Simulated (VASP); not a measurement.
Crystal: H.

```
H
1.0
    -1.69153    1.69153    2.05847
     1.69153   -1.69153    2.05847
     1.69153    1.69153   -2.05847
H
2
Direct
  0.90986 0.90986 0.00000
  0.09014 0.09014 0.00000
```

```yaml
Program: VASP 6.6.1
Task: relaxation of cell and atoms
Functional: PBEsol
Potentials_or_basis: VASP PAW PBE potentials, release 64 (H_h)
Cutoff: 1230 eV
k_mesh: 18 × 18 × 18
Occupations: fermi-dirac, width 0.05 eV
Spin: no spin polarisation
```

At the start: pressure 1.1 GPa; volume 11.78 Å³/atom.

How do energy, volume and symmetry change on relaxing?

Over 27 steps the energy falls by 3.2 meV/atom and the volume is 13.51 Å³/atom (+14.7 %); space group I4/mmm (No. 139, to 0.1 Å) before and after.

The path:
```csv
step,energy change (eV),largest force (eV/Å),pressure (GPa),volume (Å³)
1,0.0000,0.6057,1.14,23.56
2,0.0318,1.4092,-2.48,23.85
3,-0.0052,0.0179,0.08,23.63
4,-0.0052,0.0049,0.10,23.63
5,-0.0052,0.0064,0.12,23.63
6,-0.0053,0.0057,0.12,23.65
7,-0.0053,0.0036,0.11,23.72
8,-0.0054,0.0003,0.10,23.85
9,-0.0056,0.0079,0.08,24.12
10,-0.0058,0.0210,0.03,24.66
11,-0.0062,0.0396,-0.03,25.77
12,-0.0062,0.0018,0.03,25.82
13,-0.0062,0.0083,0.04,25.84
14,-0.0062,0.0103,0.04,25.86
15,-0.0062,0.0160,0.05,25.92
16,-0.0062,0.0277,0.07,26.04
17,-0.0062,0.0516,0.10,26.29
18,-0.0062,0.0514,0.10,26.30
19,-0.0062,0.0508,0.09,26.31
20,-0.0062,0.0497,0.09,26.34
21,-0.0062,0.0475,0.09,26.41
22,-0.0063,0.0431,0.08,26.53
23,-0.0063,0.0346,0.06,26.79
24,-0.0063,0.0193,0.02,27.30
25,-0.0063,0.0239,0.03,27.15
26,-0.0063,0.0155,0.02,27.11
27,-0.0063,0.0012,0.00,27.02
```

Final structure:
```
H
1.0
    -1.76007    1.76007    2.18060
     1.76007   -1.76007    2.18060
     1.76007    1.76007   -2.18060
H
2
Direct
  0.91293 0.91293 0.00000
  0.08707 0.08707 0.00000
```

Caveat: this functional lacks dispersion, which holds the molecules together, so the pressure and a relaxed volume are unreliable; the PAW data sets were made with another functional, which shifts forces and pressure a little.

Time and hardware: the PBEsol cell relaxation behind this (2 atoms in its input) needed 29 min of wall time on one MPI rank of Intel Xeon Platinum 8488C (Sapphire Rapids). The command was `mpirun -np 1 vasp_std > vasp.out`. The host was shared, so the time is rough.
